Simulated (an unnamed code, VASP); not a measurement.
Two plane-wave programs on Zr3SiO8

```
Si Zr O
1.0
     3.57709    3.57709    0.00000
    -3.57709    3.57709    0.00000
     0.00000    0.00000    5.05882
Si Zr O
1 3 8
Direct
  0.00000 0.50000 0.50000
  0.50000 0.00000 0.50000
  0.00000 0.00000 0.00000
  0.50000 0.50000 0.00000
  0.19248 0.30752 0.69247
  0.80752 0.69248 0.69247
  0.30488 0.80488 0.80488
  0.69512 0.19512 0.80488
  0.19248 0.69248 0.30753
  0.80752 0.30752 0.30753
  0.30488 0.19512 0.19512
  0.69512 0.80488 0.19512
```

Alike in both runs: functional PBE; k mesh 6 × 6 × 6; occupations gaussian, width 0.02 eV; no spin polarisation.

The unnamed code relaxed the structure, and its values are those at the end. VASP's run is a single point on that final structure, the one shown.

|  | VASP | unnamed code |
| --- | --- | --- |
| version | VASP 6.6.1 | unnamed code |
| potentials or method | VASP PAW PBE potentials, release 64 (Si, Zr_sv, O) | scalar-relativistic, plane waves, PAW |
| plane-wave cutoff (eV) | 600 | 420 |
| valence electrons in the cell | 88 | 88 |

The unnamed code gave:

| Property | Result |
| --- | --- |
| gap on the k mesh at the Fermi level (eV) | 3.85 |
| least direct gap on the mesh (eV) | 3.89 |
| pressure (GPa) | 0.0 |
| rms of the force components (eV/Å) | 0.000 |

What did VASP give for the same quantities?

gap on the k mesh at the Fermi level (eV): 3.85; least direct gap on the mesh (eV): 3.88; pressure (GPa): 0.0; rms of the force components (eV/Å): 0.011.

The functional is the same, so the differences come from potentials, cutoffs and numerics.

Cost of the runs:

- unnamed code: 9 s of wall time on 8 threads of an AMD EPYC 9R45 (Zen 5), started by `dft run input.yaml --threads 8 --pin off --max-ram 20480MiB --backend cpu --events-out ev --progress --plain --runs-dir out`.

Each time is that of a single run on a host shared with other jobs, which can slow it. The unnamed code's time covers its whole relaxation, of 7 steps. The unnamed code was a development build. These times show the scale of the cost.
